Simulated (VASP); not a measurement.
Set up this calculation in VASP 6.6.1, as the native input.

```yaml
Task: single point
Functional: PBE
Dispersion: D3(BJ)
Potentials_or_basis: VASP PAW PBE potentials, release 64 (Cd, S)
Cutoff: 500 eV
k_mesh: 5 × 5 × 3
Occupations: gaussian, width 0.01 eV
Spin: no spin polarisation
Dipole_correction: no
Further_INCAR_settings: ALGO = Normal; EDIFF = 1e-06; NBANDS = 26
```

The structure of CdS lies in POSCAR:

```
CdS
1.0
    4.1045257701      0.0000000000      0.0000000000
   -2.0522628850      3.5546235874      0.0000000000
    0.0000000000      0.0000000000      6.6880574132
Cd S
2 2
Direct
    0.3333333333      0.6666666667     -0.0003913384
    0.6666666667      0.3333333333      0.4996086616
    0.3333333333      0.6666666667      0.3753913384
    0.6666666667      0.3333333333      0.8753913384
```

The input as run:

INCAR

```
PREC = Accurate ; ENCUT = 500
EDIFF = 1E-6 ; ISMEAR = 0
SIGMA = 0.01 ; LREAL = F
LASPH = T ; NELM = 120
ALGO = Normal ; ISIF = 2
LWAVE = F ; LCHARG = F
GGA = PE ; IVDW = 12
NBANDS = 26 ; GGA_COMPAT = F
```

KPOINTS

```
regular mesh
0
Gamma
  5 5 3
```

Potentials or basis: VASP PAW PBE potentials, release 64 (Cd, S).

Launch:

```sh
$ cat potpaw_PBE.64/Cd/POTCAR potpaw_PBE.64/S/POTCAR > POTCAR
$ mpirun -np 1 vasp_std > vasp.out
```

Results of the run:

```json
{"Pressure": "2.1 GPa", "Largest force": "0.005 eV/Å", "Band gap on the k mesh": "1.26 eV", "Dispersion energy per atom": "-0.312 eV"}
```

Caveat: three body term missing.

Wall time 26 s on 1 thread of Intel Xeon 8481C, with other jobs on the host, peak memory 0.2 GiB.
